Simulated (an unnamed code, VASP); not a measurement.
WSe2 in VASP and in the unnamed code

Contents of INCAR:

```
  PREC = Accurate
  ENCUT = 520
  EDIFF = 1E-6
  ISMEAR = 0
  SIGMA = 0.02
  LREAL = F
  LASPH = T
  NELM = 100
  ALGO = Normal
  ISIF = 2
  LWAVE = F
  LCHARG = F
  LDIPOL = T
  IDIPOL = 3
  DIPOL = 0.5 0.5 0.500
  GGA = PE
  IVDW = 12
  IBRION = 2
  NSW = 100
  EDIFFG = -0.005
  KPAR = 4
```

The input KPOINTS:

```
regular mesh
0
Gamma
  12 12 1
```

POSCAR

```
WSe2
1.0
    3.2820000000      0.0000000000      0.0000000000
   -1.6410000000      2.8422953752      0.0000000000
    0.0000000000      0.0000000000     27.8300000000
Se W
4 2
Direct
    0.6666666667      0.3333333333      0.3233920230
    0.6666666667      0.3333333333      0.4437657204
    0.3333333333      0.6666666667      0.5562342796
    0.3333333333      0.6666666667      0.6766079770
    0.3333333333      0.6666666667      0.3835788717
    0.6666666667      0.3333333333      0.6164211283
```

Input for the unnamed code:

```yaml
crystal:
  lattice:
    - [3.282, 0.0, 0.0]
    - [-1.641, 2.8422953752, 0.0]
    - [0.0, 0.0, 27.83]
  atoms:
    - { symbol: Se, position: [0.6666666667, 0.3333333333, 0.323392023] }
    - { symbol: W, position: [0.3333333333, 0.6666666667, 0.3835788717] }
    - { symbol: Se, position: [0.6666666667, 0.3333333333, 0.4437657204] }
    - { symbol: Se, position: [0.3333333333, 0.6666666667, 0.5562342796] }
    - { symbol: W, position: [0.6666666667, 0.3333333333, 0.6164211283] }
    - { symbol: Se, position: [0.3333333333, 0.6666666667, 0.676607977] }
  periodic: [true, true, false]
scf:
  occupations: { method: gaussian, width: 0.02 }
  n_extra_bands: 6
output:
  forces: true
  stress: false
  write_density: true
  write_potential: true
  elf: true
  volumetric_format: npy
kpoints:
  mp_grid: { grid: [12, 12, 1] }
hamiltonian:
  xc: pbe
  dispersion: d3bj
relax:
  f_tol: 0.005
  max_steps: 100
```

Alike in both runs: task relaxation of the atoms; functional PBE; dispersion D3(BJ); k mesh 12 × 12 × 1; occupations gaussian, width 0.02 eV; no spin polarisation.

|  | VASP | unnamed code |
| --- | --- | --- |
| version | VASP 6.6.1 | unnamed code |
| potentials or method | VASP PAW PBE potentials, release 64 (Se, W_sv) | scalar-relativistic, plane waves, PAW |
| plane-wave cutoff (eV) | 520 | 420 |
| valence electrons in the cell | 52 | 92 |

VASP gave:

| Quantity | Value |
| --- | --- |
| gap on the k mesh at the Fermi level, each at its own relaxed structure (eV) | 1.28 |

Task: What did the unnamed code give for the same quantities?

Result: gap on the k mesh at the Fermi level, each at its own relaxed structure (eV): 1.29.

VASP's potentials hold 52 valence electrons a cell and the unnamed code's 92, so a difference there can come from the potentials and not from the codes. The unnamed code's warnings: slab cell height set, xc potential rough in thin density.

Spin-orbit coupling is off throughout.

Cost of the runs:

|  | VASP | unnamed code |
| --- | --- | --- |
| wall time | not given | 7.2 s |
| run on | 4 cores (one MPI rank each) | 8 threads |
| processor | virtual AMD Turin | AMD EPYC 9R45 (Zen 5) |
| launch command | `mpirun -np 4 vasp_std > vasp.out` | `dft run input.yaml --threads 8 --pin off --max-ram 32768MiB --backend cpu --events-out ev --progress --plain --runs-dir out` |

Each time is that of a single run on a shared host, so it is rough. The unnamed code's time covers its whole relaxation, of 4 steps. The unnamed code was a development build. These times show the scale of the cost.
